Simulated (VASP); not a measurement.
# MoS2 in VASP: single point with PBEsol

Aim: the single point of MoS2 with PBEsol.

Everything below comes from runs of VASP 6.6.1. Logs are shortened: lines on timing, memory, paths and dates and some standing lists are left out, and cuts for length are marked.

**1. The cell of the first run**

The cell holds a slab with vacuum, 3 atoms: a = 3.141 Å, b = 3.141 Å, c = 25.426 Å, α = 90.00°, β = 90.00°, γ = 120.00°.

**2. Single point, PBEsol**

INCAR reads:

```
PREC = Accurate
ENCUT = 400
EDIFF = 1E-6
ISMEAR = 0
SIGMA = 0.04
LREAL = False
LASPH = True
NELM = 120
ALGO = Normal
ISIF = 2
LWAVE = False
LCHARG = False
LDIPOL = True
IDIPOL = 3
DIPOL = 0.5 0.5 0.642
GGA = PS
NBANDS = 20
GGA_COMPAT = False
NELMDL = -8
```

KPOINTS reads:

```
Automatic mesh
0
Gamma
  12 12 1
```

POSCAR reads:

```
MoS2
1.0
    3.1405517450      0.0000000000      0.0000000000
   -1.5702758725      2.7197975931      0.0000000000
    0.0000000000      0.0000000000     25.4255131606
S Mo
2 1
Direct
    0.3333333333      0.6666666667      0.5796194677
    0.3333333333      0.6666666667      0.7037479081
    1.0000000000      0.0000000000      0.6426648047
```

Potentials or basis: VASP PAW PBE potentials, release 64 (S, Mo_sv).

Run with:

```sh
$ cat potpaw_PBE.64/S/POTCAR potpaw_PBE.64/Mo_sv/POTCAR > POTCAR
$ mpirun -np 1 vasp_std > vasp.out
```

OUTCAR:

```text
PREC = Accurate
   ENCUT = 400
   EDIFF = 1E-6
   ISMEAR = 0
   LREAL = False
   LASPH = True
   NELM = 120
   ISIF = 2
   GGA = PS
   NELMDL = -8

 ion  position               nearest neighbor table
   1  0.333  0.667  0.580-   3 2.42   3 2.42   3 2.42
   2  0.333  0.667  0.704-   3 2.39   3 2.39   3 2.39
   3  0.000  0.000  0.643-   2 2.39   2 2.39   2 2.39   1 2.42   1 2.42   1 2.42

  LATTYP: Found a hexagonal cell.
 ALAT       =     3.1405517450
 C/A-ratio  =     8.0958746186

  Lattice vectors:

 A1 = (   3.1405517450,   0.0000000000,   0.0000000000)
 A2 = (  -1.5702758725,   2.7197975931,   0.0000000000)
 A3 = (   0.0000000000,   0.0000000000,  25.4255131606)

Analysis of symmetry for initial positions (statically):
=====================================================================
 Subroutine PRICEL returns:
 Original cell was already a primitive cell.

 Routine SETGRP: Setting up the symmetry group for a
 hexagonal supercell.

 Subroutine GETGRP returns: Found  6 space group operations
 (whereof  6 operations were pure point group operations)
 out of a pool of 24 trial point group operations.

The static configuration has the point symmetry C_3v.

Analysis of symmetry for dynamics (positions and initial velocities):
=====================================================================
 Subroutine PRICEL returns:
 Original cell was already a primitive cell.

 Routine SETGRP: Setting up the symmetry group for a
 hexagonal supercell.

 Subroutine GETGRP returns: Found  6 space group operations
 (whereof  6 operations were pure point group operations)
 out of a pool of 24 trial point group operations.

The dynamic configuration has the point symmetry C_3v.

 Subroutine INISYM returns: Found  6 space group operations
 (whereof  6 operations are pure point group operations),
 and found     1 'primitive' translations

----------------------------------------------------------------------------------------

                                     Primitive cell

  volume of cell :     217.1762

  direct lattice vectors                    reciprocal lattice vectors
     3.140551745  0.000000000  0.000000000     0.318415387  0.183837210  0.000000000
    -1.570275872  2.719797593  0.000000000     0.000000000  0.367674419  0.000000000
     0.000000000  0.000000000 25.425513161     0.000000000  0.000000000  0.039330573

  length of vectors
     3.140551745  3.140551745 25.425513161     0.367674419  0.367674419  0.039330573

  position of ions in fractional coordinates (direct lattice)
     0.333333333  0.666666667  0.579619468
     0.333333333  0.666666667  0.703747908
     0.000000000  0.000000000  0.642664805

  ion indices of the primitive-cell ions
   primitive index   ion index
                 1           1
                 2           2
                 3           3

----------------------------------------------------------------------------------------

 KPOINTS: Automatic mesh

Automatic generation of k-mesh.
 Grid dimensions read from file:
 generate k-points for:   12   12    1

 Generating k-lattice:

  Cartesian coordinates                     Fractional coordinates (reciprocal lattice)
     0.026534616  0.015319767  0.000000000     0.083333333  0.000000000  0.000000000
     0.000000000  0.030639535  0.000000000     0.000000000  0.083333333  0.000000000
     0.000000000  0.000000000  0.039330573     0.000000000  0.000000000  1.000000000

  Length of vectors
     0.030639535  0.030639535  0.039330573

  Shift w.r.t. Gamma in fractional coordinates (k-lattice)
     0.000000000  0.000000000  0.000000000

 Subroutine IBZKPT returns following result:
 ===========================================

 Found     19 irreducible k-points:

 Following reciprocal coordinates:
            Coordinates               Weight
  0.000000  0.000000  0.000000      1.000000
  0.083333  0.000000  0.000000      6.000000
  0.166667  0.000000  0.000000      6.000000
  0.250000  0.000000  0.000000      6.000000
  0.333333  0.000000  0.000000      6.000000
  0.416667  0.000000  0.000000      6.000000
[... 11 lines left out ...]
  0.333333  0.250000  0.000000     12.000000
  0.333333  0.333333  0.000000      2.000000
   k-points           NKPTS =     19   k-points in BZ     NKDIM =     19   number of bands    NBANDS=     20
   number of dos      NEDOS =    301   number of ions     NIONS =      3
   total plane-waves  NPLWV =  67200
   dimension x,y,z NGX =    20 NGY =   20 NGZ =  168
   dimension x,y,z NGXF=    40 NGYF=   40 NGZF=  336
   ions per type =               2   1
   NGX,Y,Z   is equivalent  to a cutoff of  10.59, 10.59, 10.98 a.u.
   NGXF,Y,Z  is equivalent  to a cutoff of  21.17, 21.17, 21.97 a.u.
 SYSTEM =  unknown system
   PREC   = accura    normal or accurate (medium, high low for compatibility)
   ISTART =      0    job   : 0-new  1-cont  2-samecut
   ICHARG =      2    charge: 1-file 2-atom 10-const
   ISPIN  =      1    spin polarized calculation?
   LNONCOLLINEAR =      F non collinear calculations
   LSORBIT =      F    spin-orbit coupling
   LASPH  =      T    aspherical Exc in radial PAW
   ENCUT  =  400.0 eV  29.40 Ry    5.42 a.u.   5.12  5.12 41.46*2*pi/ulx,y,z
   NELM   =    120;   NELMIN=  2; NELMDL= -8     # of ELM steps
   EDIFF  = 0.1E-05   stopping-criterion for ELM
   LREAL  =      F    real-space projection
   EDIFFG = 0.1E-04   stopping-criterion for IOM
   NSW    =      0    number of steps for IOM
   IBRION =     -1    ionic relax: 0-MD 1-quasi-New 2-CG
   NFREE  =      0    steps in history (QN), initial steepest desc. (CG)
   ISIF   =      2    stress and relaxation
   ISYM   =      2    0-nonsym 1-usesym 2-fastsym
   POTIM  = 0.5000    time-step for ionic-motion
   TEBEG  =    0.0;   TEEND  =   0.0 temperature during run
   PSTRESS=    0.0 pullay stress
   NELECT =      26.0000    total number of electrons
   NUPDOWN=      -1.0000    fix difference up-down
   EMIN   =  10.00;   EMAX   =-10.00  energy-range for DOS
   EFERMI =   0.00;   METHOD = LEGACY
   ISMEAR =     0;   SIGMA  =   0.04  broadening in eV -4-tet -1-fermi 0-gaus
   EFERMI_NEDOS =   21; number of points for ismear=-14 and -15
   IALGO  =     38    algorithm
   IMIX   =      4    mixing-type and parameters
     AMIX     =   0.40;   BMIX     =  1.00
     AMIX_MAG =   1.60;   BMIX_MAG =  1.00
  volume/ion in A,a.u.               =      72.39       488.53
  Fermi-wavevector in a.u.,A,eV,Ry     =   0.806854  1.524734  8.857584  0.651014
  Thomas-Fermi vector in A             =   1.915365
   LORBIT       =      0    0 simple, 1 ext, 2 COOP (PROOUT), +10 PAW based schemes
   GGA     = PS    functional components
   LHFCALC =     F    Hartree Fock is set to
   AEXX    =    0.0000 exact exchange contribution
   IVDW    =     0    specifies the selected vdW correction
   LEPSILON=     F    determine dielectric tensor
   LRPA    =     F    only Hartree local field effects (RPA)
 non-spin polarized calculation
 Gauss-broadening in eV      SIGMA  =   0.04
  energy-cutoff  :      400.00
  volume of cell :      217.18
 maximum number of plane-waves:      3969
   NGX = 11   NGY = 11   NGZ = 83

 dipolmoment           0.000000      0.000000     -0.001294 electrons x Angstroem

 number of electron      26.0000001 magnetization

 dipolmoment           0.000000      0.000000      0.001707 electrons x Angstroem

 Free energy of the ion-electron system (eV)
  ---------------------------------------------------
  ext. energy  EPLUGINS =         0.00000000
  ---------------------------------------------------
  free energy    TOTEN  =       -23.40640124 eV

  energy without entropy =      -23.40640124  energy(sigma->0) =      -23.40640124

 E-fermi :  -2.4582     XC(G=0):  -3.0784

 val. band max:       -2.7832806593   @ k =   0.3333   0.3333   0.0000
 cond. band min:      -0.9386806936   @ k =   0.3333   0.3333   0.0000
 fundamental gap:      1.8445999657
 Fermi energy:        -2.4581842222

 k-point     1 :       0.0000    0.0000    0.0000
  band No.  band energies     occupation
      1     -63.5036      2.00000
      2     -37.7123      2.00000
      3     -37.4445      2.00000
      4     -37.4445      2.00000
      5     -16.9611      2.00000
      6     -15.6671      2.00000
[... 12 lines left out ...]
     19       2.8434      0.00000
     20       3.2506      0.00000

 k-point     2 :       0.0833    0.0000    0.0000
  band No.  band energies     occupation
      1     -63.5006      2.00000
      2     -37.7064      2.00000
      3     -37.4738      2.00000
      4     -37.4511      2.00000
      5     -16.8520      2.00000
      6     -15.6200      2.00000
[... 12 lines left out ...]
     19       2.9844      0.00000
     20       3.4150      0.00000

 k-point     3 :       0.1667    0.0000    0.0000
  band No.  band energies     occupation
      1     -63.4924      2.00000
      2     -37.6907      2.00000
      3     -37.5539      2.00000
      4     -37.4693      2.00000
      5     -16.5411      2.00000
      6     -15.4860      2.00000
[... 12 lines left out ...]
     19       3.3936      0.00000
     20       3.8420      0.00000

 k-point     4 :       0.2500    0.0000    0.0000
  band No.  band energies     occupation
      1     -63.4811      2.00000
      2     -37.6694      2.00000
      3     -37.6613      2.00000
      4     -37.4942      2.00000
      5     -16.0787      2.00000
      6     -15.2878      2.00000
[... 314 lines left out ...]
 k-point    18 :       0.3333    0.2500    0.0000
  band No.  band energies     occupation
      1     -63.4544      2.00000
      2     -37.7984      2.00000
      3     -37.6681      2.00000
      4     -37.6174      2.00000
      5     -14.7578      2.00000
      6     -14.6504      2.00000
[... 12 lines left out ...]
     19       5.4595      0.00000
     20       6.5629      0.00000

 k-point    19 :       0.3333    0.3333    0.0000
  band No.  band energies     occupation
      1     -63.4529      2.00000
      2     -37.7656      2.00000
      3     -37.7189      2.00000
      4     -37.6146      2.00000
      5     -14.6895      2.00000
      6     -14.5844      2.00000
[... 12 lines left out ...]
     19       4.7653      0.00000
     20       6.8590      0.00000

------------------------ aborting loop because EDIFF is reached ----------------------------------------

 vacuum level on the upper side and lower side of the slab       (xc-potential included)         0.010        -0.026

  FORCE on cell =-STRESS in cart. coord.  units (eV):
  Direction    XX          YY          ZZ          XY          YZ          ZX
  --------------------------------------------------------------------------------------
  -------------------------------------------------------------------------------------
  Total       -0.4674336     -0.4674336     -1.2572258     -0.0000000      0.0000000      0.0000000
  in kB       -3.4484049     -3.4484049     -9.2749507     -0.0000000      0.0000000      0.0000000
  external PRESSURE =      -5.3905868 kB  Pullay stress =       0.0000000 kB

 VOLUME and BASIS-vectors are now :
 -----------------------------------------------------------------------------
  energy-cutoff  :      400.00
  volume of cell :      217.18
      direct lattice vectors                 reciprocal lattice vectors
     3.140551745  0.000000000  0.000000000     0.318415387  0.183837210  0.000000000
    -1.570275872  2.719797593  0.000000000     0.000000000  0.367674419  0.000000000
     0.000000000  0.000000000 25.425513161     0.000000000  0.000000000  0.039330573

 POSITION                                       TOTAL-FORCE (eV/Angst)
 -----------------------------------------------------------------------------------
     -0.00000      1.81320     14.73712         0.000000     -0.000000      0.731563
     -0.00000      1.81320     17.89315        -0.000000      0.000000      0.017793
      0.00000      0.00000     16.34008        -0.000000     -0.000000     -0.749356
 -----------------------------------------------------------------------------------
    total drift:                               -0.000000      0.000000      0.000622

  FREE ENERGIE OF THE ION-ELECTRON SYSTEM (eV)
  ---------------------------------------------------
  free  energy   TOTEN  =       -23.4064012381 eV

  energy  without entropy=      -23.4064012381  energy(sigma->0) =      -23.40640124

 vacuum level on the upper side and lower side of the slab         3.134         3.098
```

Run time: 74 s. Hardware: 1 thread of Intel Xeon Platinum 8375C at 2.90GHz (Ice Lake), shared host; peak memory 0.25 GiB.

What came out:

* Free energy: -23.4064 eV
* Largest force: 0.749 eV/Å
* Band gap on the k mesh: 1.84 eV

Forces on the atoms (eV/Å):
```
S    0.000  0.000  0.732
S    0.000  0.000  0.018
Mo   0.000  0.000 -0.749
```

Levels at points of the mesh, in eV from the valence-band top:
| k point | band 11 | band 12 | band 13 | band 14 | band 15 | band 16 |
| --- | --- | --- | --- | --- | --- | --- |
| (0.00, 0.00, 0.00) | -1.38 | -1.38 | -0.16 | 2.85 | 2.85 | 3.12 |
| (0.50, 0.00, 0.00) | -2.00 | -0.84 | -0.67 | 2.41 | 2.88 | 3.89 |

Caveat: the PAW data sets were made with another functional, which shifts forces and pressure a little.
